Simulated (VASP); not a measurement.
# TaN (P6_3mc) in VASP: a series of runs

The runs below take TaN through single point, relaxation of cell and atoms, with PBE.

Everything below comes from runs of VASP 6.6.1. Logs are shortened: lines on timing, memory, paths and dates and some standing lists are left out, and cuts for length are marked.

## 1. The cell of the first run

It takes space group P6_3mc (No. 186, hexagonal). Conventional cell: a = 3.151 Å, b = 3.151 Å, c = 6.103 Å, α = 90.00°, β = 90.00°, γ = 120.00°. Ta (site symmetry 3m) has 4 N at 1.98 to 2.11 Å within 2.6 Å. Within 2.6 Å of N (site symmetry 3m) lie 4 Ta at 1.98 to 2.11 Å.

## 2. Single point, PBE

Input file INCAR:

```
SYSTEM = TaN
PREC = Accurate
ENCUT = 520
EDIFF = 1E-7
ISMEAR = 0
SIGMA = 0.1
LREAL = .False.
LASPH = .True.
NELM = 60
ALGO = Normal
ISIF = 2
LWAVE = .False.
LCHARG = .False.
GGA = PE
NBANDS = 24
```

Input file KPOINTS:

```
regular mesh
0
Gamma
  6 6 4
  0 0 0
```

Input file POSCAR:

```
TaN
1.0
    3.1514143498      0.0000000000      0.0000000000
   -1.5757071749      2.7292048847      0.0000000000
    0.0000000000      0.0000000000      6.1029113131
Ta N
2 2
Direct
    0.3333333333      0.6666666667      0.0306209920
    0.6666666667      0.3333333333      0.5306209920
    0.3333333333      0.6666666667      0.3543790080
    0.6666666667      0.3333333333      0.8543790080
```

Potentials or basis: VASP PAW PBE potentials, release 64 (Ta_pv, N).

Started as:

```
$ cat potpaw_PBE.64/Ta_pv/POTCAR potpaw_PBE.64/N/POTCAR > POTCAR
$ mpirun -np 1 vasp_std > vasp.out
```

OUTCAR:

```text
SYSTEM = TaN
   PREC = Accurate
   ENCUT = 520
   EDIFF = 1E-7
   ISMEAR = 0
   LREAL = .False.
   LASPH = .True.
   NELM = 60
   ISIF = 2
   GGA = PE

 ion  position               nearest neighbor table
   1  0.333  0.667  0.031-   3 1.98   4 2.11   4 2.11   4 2.11   2 3.55   2 3.55   2 3.55   2 3.55
                             2 3.55   2 3.55
   2  0.667  0.333  0.531-   4 1.98   3 2.11   3 2.11   3 2.11   1 3.55   1 3.55   1 3.55   1 3.55
                             1 3.55   1 3.55
   3  0.333  0.667  0.354-   1 1.98   2 2.11   2 2.11   2 2.11
   4  0.667  0.333  0.854-   2 1.98   1 2.11   1 2.11   1 2.11

  LATTYP: Found a hexagonal cell.
 ALAT       =     3.1514143498
 C/A-ratio  =     1.9365626464

  Lattice vectors:

 A1 = (   3.1514143498,   0.0000000000,   0.0000000000)
 A2 = (  -1.5757071749,   2.7292048847,   0.0000000000)
 A3 = (   0.0000000000,   0.0000000000,   6.1029113131)

Analysis of symmetry for initial positions (statically):
=====================================================================
 Subroutine PRICEL returns:
 Original cell was already a primitive cell.

 Routine SETGRP: Setting up the symmetry group for a
 hexagonal supercell.

 Subroutine GETGRP returns: Found 12 space group operations
 (whereof  6 operations were pure point group operations)
 out of a pool of 24 trial point group operations.

The static configuration has the point symmetry C_3v.
 The point group associated with its full space group is C_6v.

Analysis of symmetry for dynamics (positions and initial velocities):
=====================================================================
 Subroutine PRICEL returns:
 Original cell was already a primitive cell.

 Routine SETGRP: Setting up the symmetry group for a
 hexagonal supercell.

 Subroutine GETGRP returns: Found 12 space group operations
 (whereof  6 operations were pure point group operations)
 out of a pool of 24 trial point group operations.

The dynamic configuration has the point symmetry C_3v.
 The point group associated with its full space group is C_6v.

 Subroutine INISYM returns: Found 12 space group operations
 (whereof  6 operations are pure point group operations),
 and found     1 'primitive' translations

----------------------------------------------------------------------------------------

                                     Primitive cell

  volume of cell :      52.4903

  direct lattice vectors                    reciprocal lattice vectors
     3.151414350  0.000000000  0.000000000     0.317317842  0.183203541  0.000000000
    -1.575707175  2.729204885  0.000000000     0.000000000  0.366407083  0.000000000
     0.000000000  0.000000000  6.102911313     0.000000000  0.000000000  0.163856223

  length of vectors
     3.151414350  3.151414350  6.102911313     0.366407083  0.366407083  0.163856223

  position of ions in fractional coordinates (direct lattice)
     0.333333333  0.666666667  0.030620992
     0.666666667  0.333333333  0.530620992
     0.333333333  0.666666667  0.354379008
     0.666666667  0.333333333  0.854379008

  ion indices of the primitive-cell ions
   primitive index   ion index
                 1           1
                 2           2
                 3           3
                 4           4

----------------------------------------------------------------------------------------

 KPOINTS: regular mesh

Automatic generation of k-mesh.
 Grid dimensions read from file:
 generate k-points for:    6    6    4

 Generating k-lattice:

  Cartesian coordinates                     Fractional coordinates (reciprocal lattice)
     0.052886307  0.030533924  0.000000000     0.166666667 -0.000000000  0.000000000
     0.000000000  0.061067847  0.000000000     0.000000000  0.166666667  0.000000000
     0.000000000  0.000000000  0.040964056     0.000000000  0.000000000  0.250000000

  Length of vectors
     0.061067847  0.061067847  0.040964056

  Shift w.r.t. Gamma in fractional coordinates (k-lattice)
     0.000000000  0.000000000  0.000000000

 Subroutine IBZKPT returns following result:
 ===========================================

 Found     21 irreducible k-points:

 Following reciprocal coordinates:
            Coordinates               Weight
  0.000000  0.000000  0.000000      1.000000
  0.166667  0.000000  0.000000      6.000000
  0.333333  0.000000  0.000000      6.000000
  0.500000  0.000000  0.000000      3.000000
  0.166667  0.166667  0.000000      6.000000
  0.333333  0.166667  0.000000     12.000000
[... 13 lines left out ...]
  0.333333  0.166667  0.500000     12.000000
  0.333333  0.333333  0.500000      2.000000
   k-points           NKPTS =     21   k-points in BZ     NKDIM =     21   number of bands    NBANDS=     24
   number of dos      NEDOS =    301   number of ions     NIONS =      4
   total plane-waves  NPLWV =  27648
   dimension x,y,z NGX =    24 NGY =   24 NGZ =   48
   dimension x,y,z NGXF=    48 NGYF=   48 NGZF=   96
   ions per type =               2   2
   NGX,Y,Z   is equivalent  to a cutoff of  12.66, 12.66, 13.08 a.u.
   NGXF,Y,Z  is equivalent  to a cutoff of  25.32, 25.32, 26.15 a.u.
 SYSTEM =  TaN
   PREC   = accura    normal or accurate (medium, high low for compatibility)
   ISTART =      0    job   : 0-new  1-cont  2-samecut
   ICHARG =      2    charge: 1-file 2-atom 10-const
   ISPIN  =      1    spin polarized calculation?
   LNONCOLLINEAR =      F non collinear calculations
   LSORBIT =      F    spin-orbit coupling
   LASPH  =      T    aspherical Exc in radial PAW
   ENCUT  =  520.0 eV  38.22 Ry    6.18 a.u.   5.86  5.86 11.35*2*pi/ulx,y,z
   NELM   =     60;   NELMIN=  2; NELMDL= -5     # of ELM steps
   EDIFF  = 0.1E-06   stopping-criterion for ELM
   LREAL  =      F    real-space projection
   EDIFFG = 0.1E-05   stopping-criterion for IOM
   NSW    =      0    number of steps for IOM
   IBRION =     -1    ionic relax: 0-MD 1-quasi-New 2-CG
   NFREE  =      0    steps in history (QN), initial steepest desc. (CG)
   ISIF   =      2    stress and relaxation
   ISYM   =      2    0-nonsym 1-usesym 2-fastsym
   POTIM  = 0.5000    time-step for ionic-motion
   TEBEG  =    0.0;   TEEND  =   0.0 temperature during run
   PSTRESS=    0.0 pullay stress
   NELECT =      32.0000    total number of electrons
   NUPDOWN=      -1.0000    fix difference up-down
   EMIN   =  10.00;   EMAX   =-10.00  energy-range for DOS
   EFERMI =   0.00;   METHOD = LEGACY
   ISMEAR =     0;   SIGMA  =   0.10  broadening in eV -4-tet -1-fermi 0-gaus
   EFERMI_NEDOS =   21; number of points for ismear=-14 and -15
   IALGO  =     38    algorithm
   IMIX   =      4    mixing-type and parameters
     AMIX     =   0.40;   BMIX     =  1.00
     AMIX_MAG =   1.60;   BMIX_MAG =  1.00
  volume/ion in A,a.u.               =      13.12        88.56
  Fermi-wavevector in a.u.,A,eV,Ry     =   1.388136  2.623196 26.217348  1.926921
  Thomas-Fermi vector in A             =   2.512290
   LORBIT       =      0    0 simple, 1 ext, 2 COOP (PROOUT), +10 PAW based schemes
   GGA     = PE    functional components
   LHFCALC =     F    Hartree Fock is set to
   AEXX    =    0.0000 exact exchange contribution
   IVDW    =     0    specifies the selected vdW correction
   LEPSILON=     F    determine dielectric tensor
   LRPA    =     F    only Hartree local field effects (RPA)
 non-spin polarized calculation
 Gauss-broadening in eV      SIGMA  =   0.10
  energy-cutoff  :      520.00
  volume of cell :       52.49
 maximum number of plane-waves:      1422
 NGX is ok and might be reduce to    24
   NGX = 11   NGY = 11   NGZ = 23

 number of electron      31.9999996 magnetization

 Free energy of the ion-electron system (eV)
  ---------------------------------------------------
  ext. energy  EPLUGINS =         0.00000000
  ---------------------------------------------------
  free energy    TOTEN  =       -43.38469174 eV

  energy without entropy =      -43.38266078  energy(sigma->0) =      -43.38367626

 E-fermi :   6.4945     XC(G=0): -12.1036

 val. band max:        6.2608395126   @ k =   0.0000   0.0000   0.2500
 cond. band min:       6.5049060244   @ k =   0.3333   0.3333   0.0000
 fundamental gap:      0.2440665118
 Fermi energy:         6.4945405795

 k-point     1 :       0.0000    0.0000    0.0000
  band No.  band energies     occupation
      1     -29.1680      2.00000
      2     -28.8403      2.00000
      3     -28.5967      2.00000
      4     -28.5967      2.00000
      5     -28.5693      2.00000
      6     -28.5693      2.00000
[... 16 lines left out ...]
     23      11.5687      0.00000
     24      12.9367      0.00000

 k-point     2 :       0.1667    0.0000    0.0000
  band No.  band energies     occupation
      1     -29.1291      2.00000
      2     -28.8381      2.00000
      3     -28.7300      2.00000
      4     -28.7071      2.00000
      5     -28.6298      2.00000
      6     -28.5973      2.00000
[... 16 lines left out ...]
     23      12.1787      0.00000
     24      13.1174      0.00000

 k-point     3 :       0.3333    0.0000    0.0000
  band No.  band energies     occupation
      1     -29.0605      2.00000
      2     -28.9810      2.00000
      3     -28.9600      2.00000
      4     -28.8423      2.00000
      5     -28.6943      2.00000
      6     -28.6536      2.00000
[... 16 lines left out ...]
     23      11.8665      0.00000
     24      12.9531      0.00000
[... 433 lines left out ...]
 k-point    20 :       0.3333    0.1667    0.5000
  band No.  band energies     occupation
      1     -29.0789      2.00000
      2     -29.0789      2.00000
      3     -28.8871      2.00000
      4     -28.8871      2.00000
      5     -28.7687      2.00000
      6     -28.7687      2.00000
[... 16 lines left out ...]
     23      12.1228      0.00000
     24      12.1228      0.00000

 k-point    21 :       0.3333    0.3333    0.5000
  band No.  band energies     occupation
      1     -29.0326      2.00000
      2     -29.0326      2.00000
      3     -28.9176      2.00000
      4     -28.9176      2.00000
      5     -28.8555      2.00000
      6     -28.8555      2.00000
[... 16 lines left out ...]
     23      12.6563      0.00000
     24      12.6563      0.00000

------------------------ aborting loop because EDIFF is reached ----------------------------------------

  FORCE on cell =-STRESS in cart. coord.  units (eV):
  Direction    XX          YY          ZZ          XY          YZ          ZX
  --------------------------------------------------------------------------------------
  -------------------------------------------------------------------------------------
  Total        0.1096242      0.1096242      0.3366641      0.0000000      0.0000000     -0.0000000
  in kB        3.3460966      3.3460966     10.2761083      0.0000000      0.0000000     -0.0000000
  external PRESSURE =       5.6561005 kB  Pullay stress =       0.0000000 kB

 VOLUME and BASIS-vectors are now :
 -----------------------------------------------------------------------------
  energy-cutoff  :      520.00
  volume of cell :       52.49
      direct lattice vectors                 reciprocal lattice vectors
     3.151414350  0.000000000  0.000000000     0.317317842  0.183203541  0.000000000
    -1.575707175  2.729204885  0.000000000     0.000000000  0.366407083  0.000000000
     0.000000000  0.000000000  6.102911313     0.000000000  0.000000000  0.163856223

 POSITION                                       TOTAL-FORCE (eV/Angst)
 -----------------------------------------------------------------------------------
     -0.00000      1.81947      0.18688         0.000000      0.000000     -0.029875
      1.57571      0.90973      3.23833        -0.000000      0.000000     -0.029875
     -0.00000      1.81947      2.16274         0.000000     -0.000000      0.029875
      1.57571      0.90973      5.21420        -0.000000      0.000000      0.029875
 -----------------------------------------------------------------------------------
    total drift:                               -0.000000      0.000000     -0.000329

  FREE ENERGIE OF THE ION-ELECTRON SYSTEM (eV)
  ---------------------------------------------------
  free  energy   TOTEN  =       -43.3846917354 eV

  energy  without entropy=      -43.3826607769  energy(sigma->0) =      -43.38367626
```

Run time: 18 s. Hardware: 1 thread of Intel Xeon Platinum 8488C (Sapphire Rapids), shared host; peak memory 0.18 GiB.

Results:

```
Free energy            : -43.3847 eV
Pressure               : 0.6 GPa
Largest force          : 0.030 eV/Å
Band gap on the k mesh : zero (band 16 reaches 6.63 eV, above the bottom of band 17 at 6.50 eV)
```

Forces on the atoms (eV/Å):
```
Ta   0.000  0.000 -0.030
Ta   0.000  0.000 -0.030
N    0.000  0.000  0.030
N    0.000  0.000  0.030
```

Levels at points of the mesh, in eV from the Fermi level:
| k point | band 12 | band 13 | band 14 | band 15 | band 16 | band 17 | band 18 | band 19 | band 20 | band 21 |
| --- | --- | --- | --- | --- | --- | --- | --- | --- | --- | --- |
| (0.00, 0.00, 0.00) | -5.37 | -4.51 | -4.51 | -0.90 | -0.75 | 0.10 | 0.10 | 2.13 | 2.13 | 2.70 |
| (0.50, 0.00, 0.00) | -5.60 | -4.81 | -3.71 | -2.33 | -0.55 | 1.12 | 2.11 | 2.59 | 3.32 | 3.84 |
| (0.00, 0.00, 0.50) | -4.99 | -4.99 | -4.99 | 0.14 | 0.14 | 0.92 | 0.92 | 0.92 | 0.92 | 4.56 |
| (0.50, 0.00, 0.50) | -5.48 | -4.80 | -4.80 | -0.97 | -0.97 | 1.43 | 1.43 | 3.23 | 3.23 | 4.50 |

Caveat: the k points lie up to 0.38 Å⁻¹ apart; spin-orbit coupling is left out, which moves the levels of the heavy elements.

(Part 1 of 2 ends here.)
